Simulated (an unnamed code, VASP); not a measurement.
## One calculation of SnH2, two programs

The input INCAR:

```
SYSTEM = SnH2
PREC     = Accurate       ! precision mode
ENCUT    = 500            ! plane-wave cutoff, eV
EDIFF    = 1E-6           ! SCF threshold, eV
ISMEAR   = -1             ! smearing method
SIGMA    = 0.5            ! smearing width, eV
LREAL    = .FALSE.        ! projectors in reciprocal space
LASPH    = .TRUE.         ! aspherical terms in the spheres
NELM     = 120            ! most SCF steps
ALGO     = Normal         ! electronic algorithm
ISIF     = 2              ! what is computed and relaxed
LWAVE    = .FALSE.        ! write WAVECAR
LCHARG   = .FALSE.        ! write CHGCAR
GGA      = PS             ! functional
NBANDS   = 15             ! bands
GGA_COMPAT= .FALSE.
```

KPOINTS

```
regular mesh
0
G
  6 6 6
  0 0 0
```

The input POSCAR:

```
SnH2
1.0
    0.0000000000      2.6545080103      2.6545080103
    2.6545080103      0.0000000000      2.6545080103
    2.6545080103      2.6545080103      0.0000000000
Sn H
1 2
Direct
    0.0000000000      0.0000000000      0.0000000000
    0.2500000000      0.2500000000      0.2500000000
    0.7500000000      0.7500000000      0.7500000000
```

Input for the unnamed code:

```yaml
crystal:
  lattice:
    - [0.0, 2.6545080103, 2.6545080103]
    - [2.6545080103, 0.0, 2.6545080103]
    - [2.6545080103, 2.6545080103, 0.0]
  atoms:
    - { symbol: Sn, position: [0.0, 0.0, 0.0] }
    - { symbol: H, position: [0.25, 0.25, 0.25] }
    - { symbol: H, position: [0.75, 0.75, 0.75] }
kpoints:
  mp_grid: { grid: [6, 6, 6] }
hamiltonian:
  xc: pbesol
scf:
  occupations: { method: fermi_dirac, width: 0.5 }
  n_extra_bands: 4
output:
  forces: true
  stress: true
  eigenvalues: true
```

Alike in both runs: task single point; functional PBEsol; k mesh 6 × 6 × 6; occupations fermi-dirac, width 0.5 eV; no spin polarisation.

|  | VASP | unnamed code |
| --- | --- | --- |
| version | VASP 6.6.1 | unnamed code |
| potentials or method | VASP PAW PBE potentials, release 64 (Sn_d, H) | plane waves |
| plane-wave cutoff (eV) | 500 | 420 |
| valence electrons in the cell | 16 | 16 |

```csv
,VASP,unnamed code,unnamed code less VASP
pressure (GPa),-1.1,-1.0,+0.12
```

VASP's potentials were made for PBE, not for PBEsol.

Run times:

|  | unnamed code | VASP |
| --- | --- | --- |
| wall time | 0.63 s | not given |
| run on | 4 threads | 1 core |
| processor | Arm Neoverse N1 | Intel Xeon 8481C |
| launch command | `dft run input.yaml --threads 4 --pin off --max-ram 3686MiB --backend cpu --events-out ev --progress --plain --runs-dir out` | `mpirun -np 1 vasp_std > vasp.out` |

Each time is that of a single run on a shared host, so it is rough. A run may also have computed things that aren't shown. The unnamed code was a development build.
